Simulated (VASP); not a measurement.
# Te2W in VASP: single point with LDA

Aim: the single point of Te2W with LDA.

Everything below comes from runs of VASP 6.6.1. Logs are shortened: lines on timing, memory, paths and dates and some standing lists are left out, and cuts for length are marked.

### Step 1. The cell of the first run

The cell holds a slab with vacuum, 3 atoms: a = 3.492 Å, b = 3.492 Å, c = 24.100 Å, α = 90.00°, β = 90.00°, γ = 120.00°.

### Step 2. Single point, LDA

INCAR

```
  PREC = Accurate
  ENCUT = 400
  EDIFF = 1E-6
  ISMEAR = 0
  SIGMA = 0.04
  LREAL = F
  LASPH = T
  NELM = 120
  ALGO = Normal
  ISIF = 2
  LWAVE = F
  LCHARG = F
  LDIPOL = T
  IDIPOL = 3
  DIPOL = 0.5 0.5 0.386
  GGA = CA
  NBANDS = 20
  GGA_COMPAT = F
  NELMDL = -8
```

KPOINTS

```
regular mesh
0
Gamma
  12 12 1
```

POSCAR

```
Te2W
1.0
    3.4924083325      0.0000000000      0.0000000000
   -1.7462041663      3.0245143363      0.0000000000
    0.0000000000      0.0000000000     24.1000000000
Te W
2 1
Direct
    0.6666666667      0.3333333333      0.3120074369
    0.6666666667      0.3333333333      0.4610473428
    0.3333333333      0.6666666667      0.3863797684
```

Potentials or basis: VASP PAW LDA potentials, release 64 (Te, W_sv).

Started as:

```sh
$ cat potpaw_LDA.64/Te/POTCAR potpaw_LDA.64/W_sv/POTCAR > POTCAR
$ mpirun -np 1 vasp_std > vasp.out
```

OUTCAR:

```text
PREC = Accurate
   ENCUT = 400
   EDIFF = 1E-6
   ISMEAR = 0
   LREAL = F
   LASPH = T
   NELM = 120
   ISIF = 2
   GGA = CA
   NELMDL = -8

 ion  position               nearest neighbor table
   1  0.667  0.333  0.312-   3 2.70   3 2.70   3 2.70   2 3.59
   2  0.667  0.333  0.461-   3 2.70   3 2.70   3 2.70   1 3.59
   3  0.333  0.667  0.386-   1 2.70   1 2.70   1 2.70   2 2.70   2 2.70   2 2.70

  LATTYP: Found a hexagonal cell.
 ALAT       =     3.4924083325
 C/A-ratio  =     6.9006821956

  Lattice vectors:

 A1 = (   3.4924083325,   0.0000000000,   0.0000000000)
 A2 = (  -1.7462041663,   3.0245143363,   0.0000000000)
 A3 = (   0.0000000000,   0.0000000000,  24.1000000000)

Analysis of symmetry for initial positions (statically):
=====================================================================
 Subroutine PRICEL returns:
 Original cell was already a primitive cell.

 Routine SETGRP: Setting up the symmetry group for a
 hexagonal supercell.

 Subroutine GETGRP returns: Found  6 space group operations
 (whereof  6 operations were pure point group operations)
 out of a pool of 24 trial point group operations.

The static configuration has the point symmetry C_3v.

Analysis of symmetry for dynamics (positions and initial velocities):
=====================================================================
 Subroutine PRICEL returns:
 Original cell was already a primitive cell.

 Routine SETGRP: Setting up the symmetry group for a
 hexagonal supercell.

 Subroutine GETGRP returns: Found  6 space group operations
 (whereof  6 operations were pure point group operations)
 out of a pool of 24 trial point group operations.

The dynamic configuration has the point symmetry C_3v.

 Subroutine INISYM returns: Found  6 space group operations
 (whereof  6 operations are pure point group operations),
 and found     1 'primitive' translations

----------------------------------------------------------------------------------------

                                     Primitive cell

  volume of cell :     254.5644

  direct lattice vectors                    reciprocal lattice vectors
     3.492408333  0.000000000  0.000000000     0.286335361  0.165315798  0.000000000
    -1.746204166  3.024514336  0.000000000     0.000000000  0.330631595  0.000000000
     0.000000000  0.000000000 24.100000000     0.000000000  0.000000000  0.041493776

  length of vectors
     3.492408333  3.492408332 24.100000000     0.330631595  0.330631595  0.041493776

  position of ions in fractional coordinates (direct lattice)
     0.666666667  0.333333333  0.312007437
     0.666666667  0.333333333  0.461047343
     0.333333333  0.666666667  0.386379768

  ion indices of the primitive-cell ions
   primitive index   ion index
                 1           1
                 2           2
                 3           3

----------------------------------------------------------------------------------------

 KPOINTS: regular mesh

Automatic generation of k-mesh.
 Grid dimensions read from file:
 generate k-points for:   12   12    1

 Generating k-lattice:

  Cartesian coordinates                     Fractional coordinates (reciprocal lattice)
     0.023861280  0.013776316  0.000000000     0.083333333  0.000000000  0.000000000
     0.000000000  0.027552633  0.000000000     0.000000000  0.083333333  0.000000000
     0.000000000  0.000000000  0.041493776     0.000000000  0.000000000  1.000000000

  Length of vectors
     0.027552633  0.027552633  0.041493776

  Shift w.r.t. Gamma in fractional coordinates (k-lattice)
     0.000000000  0.000000000  0.000000000

 Subroutine IBZKPT returns following result:
 ===========================================

 Found     19 irreducible k-points:

 Following reciprocal coordinates:
            Coordinates               Weight
  0.000000  0.000000  0.000000      1.000000
  0.083333 -0.000000  0.000000      6.000000
  0.166667 -0.000000  0.000000      6.000000
  0.250000 -0.000000  0.000000      6.000000
  0.333333 -0.000000  0.000000      6.000000
  0.416667 -0.000000  0.000000      6.000000
[... 11 lines left out ...]
  0.333333  0.250000  0.000000     12.000000
  0.333333  0.333333  0.000000      2.000000
   k-points           NKPTS =     19   k-points in BZ     NKDIM =     19   number of bands    NBANDS=     20
   number of dos      NEDOS =    301   number of ions     NIONS =      3
   total plane-waves  NPLWV =  92160
   dimension x,y,z NGX =    24 NGY =   24 NGZ =  160
   dimension x,y,z NGXF=    48 NGYF=   48 NGZF=  320
   ions per type =               2   1
   NGX,Y,Z   is equivalent  to a cutoff of  11.42, 11.42, 11.04 a.u.
   NGXF,Y,Z  is equivalent  to a cutoff of  22.85, 22.85, 22.07 a.u.
 SYSTEM =  unknown system
   PREC   = accura    normal or accurate (medium, high low for compatibility)
   ISTART =      0    job   : 0-new  1-cont  2-samecut
   ICHARG =      2    charge: 1-file 2-atom 10-const
   ISPIN  =      1    spin polarized calculation?
   LNONCOLLINEAR =      F non collinear calculations
   LSORBIT =      F    spin-orbit coupling
   LASPH  =      T    aspherical Exc in radial PAW
   ENCUT  =  400.0 eV  29.40 Ry    5.42 a.u.   5.70  5.70 39.30*2*pi/ulx,y,z
   NELM   =    120;   NELMIN=  2; NELMDL= -8     # of ELM steps
   EDIFF  = 0.1E-05   stopping-criterion for ELM
   LREAL  =      F    real-space projection
   EDIFFG = 0.1E-04   stopping-criterion for IOM
   NSW    =      0    number of steps for IOM
   IBRION =     -1    ionic relax: 0-MD 1-quasi-New 2-CG
   NFREE  =      0    steps in history (QN), initial steepest desc. (CG)
   ISIF   =      2    stress and relaxation
   ISYM   =      2    0-nonsym 1-usesym 2-fastsym
   POTIM  = 0.5000    time-step for ionic-motion
   TEBEG  =    0.0;   TEEND  =   0.0 temperature during run
   PSTRESS=    0.0 pullay stress
   NELECT =      26.0000    total number of electrons
   NUPDOWN=      -1.0000    fix difference up-down
   EMIN   =  10.00;   EMAX   =-10.00  energy-range for DOS
   EFERMI =   0.00;   METHOD = LEGACY
   ISMEAR =     0;   SIGMA  =   0.04  broadening in eV -4-tet -1-fermi 0-gaus
   EFERMI_NEDOS =   21; number of points for ismear=-14 and -15
   IALGO  =     38    algorithm
   IMIX   =      4    mixing-type and parameters
     AMIX     =   0.40;   BMIX     =  1.00
     AMIX_MAG =   1.60;   BMIX_MAG =  1.00
  volume/ion in A,a.u.               =      84.85       572.63
  Fermi-wavevector in a.u.,A,eV,Ry     =   0.765244  1.446102  7.967554  0.585599
  Thomas-Fermi vector in A             =   1.865322
   LORBIT       =      0    0 simple, 1 ext, 2 COOP (PROOUT), +10 PAW based schemes
   GGA     = CA    functional components
   LHFCALC =     F    Hartree Fock is set to
   AEXX    =    0.0000 exact exchange contribution
   IVDW    =     0    specifies the selected vdW correction
   LEPSILON=     F    determine dielectric tensor
   LRPA    =     F    only Hartree local field effects (RPA)
 non-spin polarized calculation
 Gauss-broadening in eV      SIGMA  =   0.04
  energy-cutoff  :      400.00
  volume of cell :      254.56
 maximum number of plane-waves:      4648
 NGX is ok and might be reduce to    24
   NGX = 11   NGY = 11   NGZ = 79

 dipolmoment           0.000000      0.000000      0.000011 electrons x Angstroem

 number of electron      25.9999999 magnetization

 dipolmoment           0.000000      0.000000     -0.000551 electrons x Angstroem

 Free energy of the ion-electron system (eV)
  ---------------------------------------------------
  ext. energy  EPLUGINS =         0.00000000
  ---------------------------------------------------
  free energy    TOTEN  =       -21.86848009 eV

  energy without entropy =      -21.86848009  energy(sigma->0) =      -21.86848009

 E-fermi :  -0.9604     XC(G=0):  -3.6178

 val. band max:       -1.2490868976   @ k =   0.3333   0.3333   0.0000
 cond. band min:      -0.0731231153   @ k =   0.3333   0.3333   0.0000
 fundamental gap:      1.1759637824
 Fermi energy:        -0.9604325869

 k-point     1 :       0.0000    0.0000    0.0000
  band No.  band energies     occupation
      1     -74.6265      2.00000
      2     -39.1386      2.00000
      3     -39.0543      2.00000
      4     -39.0543      2.00000
      5     -14.4873      2.00000
      6     -13.2429      2.00000
[... 12 lines left out ...]
     19       3.3030      0.00000
     20       3.8658      0.00000

 k-point     2 :       0.0833   -0.0000    0.0000
  band No.  band energies     occupation
      1     -74.6262      2.00000
      2     -39.1368      2.00000
      3     -39.0627      2.00000
      4     -39.0563      2.00000
      5     -14.3800      2.00000
      6     -13.1745      2.00000
[... 12 lines left out ...]
     19       3.4268      0.00000
     20       4.0080      0.00000

 k-point     3 :       0.1667   -0.0000    0.0000
  band No.  band energies     occupation
      1     -74.6254      2.00000
      2     -39.1321      2.00000
      3     -39.0855      2.00000
      4     -39.0617      2.00000
      5     -14.0677      2.00000
      6     -12.9760      2.00000
[... 12 lines left out ...]
     19       3.7789      0.00000
     20       4.3456      0.00000

 k-point     4 :       0.2500   -0.0000    0.0000
  band No.  band energies     occupation
      1     -74.6243      2.00000
      2     -39.1255      2.00000
      3     -39.1166      2.00000
      4     -39.0690      2.00000
      5     -13.5821      2.00000
      6     -12.6705      2.00000
[... 12 lines left out ...]
     19       4.3139      0.00000
     20       4.8079      0.00000

 k-point     5 :       0.3333   -0.0000    0.0000
  band No.  band energies     occupation
      1     -74.6232      2.00000
      2     -39.1474      2.00000
      3     -39.1189      2.00000
      4     -39.0764      2.00000
      5     -12.9921      2.00000
      6     -12.3099      2.00000
[... 12 lines left out ...]
     19       4.5519      0.00000
     20       4.7169      0.00000

 k-point     6 :       0.4167   -0.0000    0.0000
  band No.  band energies     occupation
      1     -74.6224      2.00000
      2     -39.1699      2.00000
      3     -39.1141      2.00000
      4     -39.0818      2.00000
      5     -12.4435      2.00000
      6     -11.9932      2.00000
[... 12 lines left out ...]
     19       4.5529      0.00000
     20       4.9305      0.00000

 k-point     7 :       0.5000   -0.0000    0.0000
  band No.  band energies     occupation
      1     -74.6221      2.00000
      2     -39.1781      2.00000
      3     -39.1124      2.00000
      4     -39.0838      2.00000
      5     -12.1997      2.00000
      6     -11.8612      2.00000
[... 12 lines left out ...]
     19       4.5286      0.00000
     20       5.2430      0.00000
[... 162 lines left out ...]
 k-point    15 :       0.3333    0.1667    0.0000
  band No.  band energies     occupation
      1     -74.6221      2.00000
      2     -39.1626      2.00000
      3     -39.1124      2.00000
      4     -39.0994      2.00000
      5     -12.2584      2.00000
      6     -11.8726      2.00000
[... 12 lines left out ...]
     19       5.4586      0.00000
     20       5.5579      0.00000

 k-point    16 :       0.4167    0.1667    0.0000
  band No.  band energies     occupation
      1     -74.6218      2.00000
      2     -39.1680      2.00000
      3     -39.1109      2.00000
      4     -39.1028      2.00000
      5     -12.0419      2.00000
      6     -11.7524      2.00000
[... 12 lines left out ...]
     19       5.5617      0.00000
     20       5.6674      0.00000

 k-point    17 :       0.2500    0.2500    0.0000
  band No.  band energies     occupation
      1     -74.6221      2.00000
      2     -39.1553      2.00000
      3     -39.1124      2.00000
      4     -39.1068      2.00000
      5     -12.2772      2.00000
      6     -11.8763      2.00000
[... 12 lines left out ...]
     19       5.0079      0.00000
     20       5.6566      0.00000

 k-point    18 :       0.3333    0.2500    0.0000
  band No.  band energies     occupation
      1     -74.6217      2.00000
      2     -39.1570      2.00000
      3     -39.1191      2.00000
      4     -39.1100      2.00000
      5     -11.9506      2.00000
      6     -11.6870      2.00000
[... 12 lines left out ...]
     19       4.4973      0.00000
     20       5.7839      0.00000

 k-point    19 :       0.3333    0.3333    0.0000
  band No.  band energies     occupation
      1     -74.6215      2.00000
      2     -39.1480      2.00000
      3     -39.1332      2.00000
      4     -39.1091      2.00000
      5     -11.8321      2.00000
      6     -11.6146      2.00000
[... 12 lines left out ...]
     19       3.8547      0.00000
     20       5.8609      0.00000

------------------------ aborting loop because EDIFF is reached ----------------------------------------

 vacuum level on the upper side and lower side of the slab       (xc-potential included)        -0.012        -0.003

  FORCE on cell =-STRESS in cart. coord.  units (eV):
  Direction    XX          YY          ZZ          XY          YZ          ZX
  --------------------------------------------------------------------------------------
  -------------------------------------------------------------------------------------
  Total       -0.3698997     -0.3698997      0.0989342      0.0000000      0.0000000      0.0000000
  in kB       -2.3280746     -2.3280746      0.6226723      0.0000000      0.0000000      0.0000000
  external PRESSURE =      -1.3444923 kB  Pullay stress =       0.0000000 kB

 VOLUME and BASIS-vectors are now :
 -----------------------------------------------------------------------------
  energy-cutoff  :      400.00
  volume of cell :      254.56
      direct lattice vectors                 reciprocal lattice vectors
     3.492408333  0.000000000  0.000000000     0.286335361  0.165315798  0.000000000
    -1.746204166  3.024514336  0.000000000     0.000000000  0.330631595  0.000000000
     0.000000000  0.000000000 24.100000000     0.000000000  0.000000000  0.041493776

 POSITION                                       TOTAL-FORCE (eV/Angst)
 -----------------------------------------------------------------------------------
      1.74620      1.00817      7.51938        -0.000000     -0.000000     -0.076299
      1.74620      1.00817     11.11124         0.000000      0.000000     -0.011184
     -0.00000      2.01634      9.31175        -0.000000      0.000000      0.087483
 -----------------------------------------------------------------------------------
    total drift:                                0.000000     -0.000000      0.000015

  FREE ENERGIE OF THE ION-ELECTRON SYSTEM (eV)
  ---------------------------------------------------
  free  energy   TOTEN  =       -21.8684800889 eV

  energy  without entropy=      -21.8684800889  energy(sigma->0) =      -21.86848009

 vacuum level on the upper side and lower side of the slab         3.748         3.757
```

Wall time 60 s (1 thread of Intel Xeon (Emerald Rapids), shared host); peak memory 0.25 GiB.

What came out:

* Free energy: -21.8685 eV
* Largest force: 0.087 eV/Å
* Band gap on the k mesh: 1.18 eV

Forces on the atoms (eV/Å):
```
Te   0.000  0.000 -0.076
Te   0.000  0.000 -0.011
W    0.000  0.000  0.087
```

Levels at points of the mesh, in eV from the valence-band top:
```tsv
k point	band 10	band 11	band 12	band 13	band 14	band 15	band 16	band 17
(0.00, 0.00, 0.00)	-1.84	-0.87	-0.87	-0.58	3.30	3.30	3.61	3.61
(0.50, 0.00, 0.00)	-2.49	-1.79	-0.96	-0.40	1.86	2.17	3.04	3.54
```

Caveat: spin-orbit coupling is left out, which moves the levels of the heavy elements.
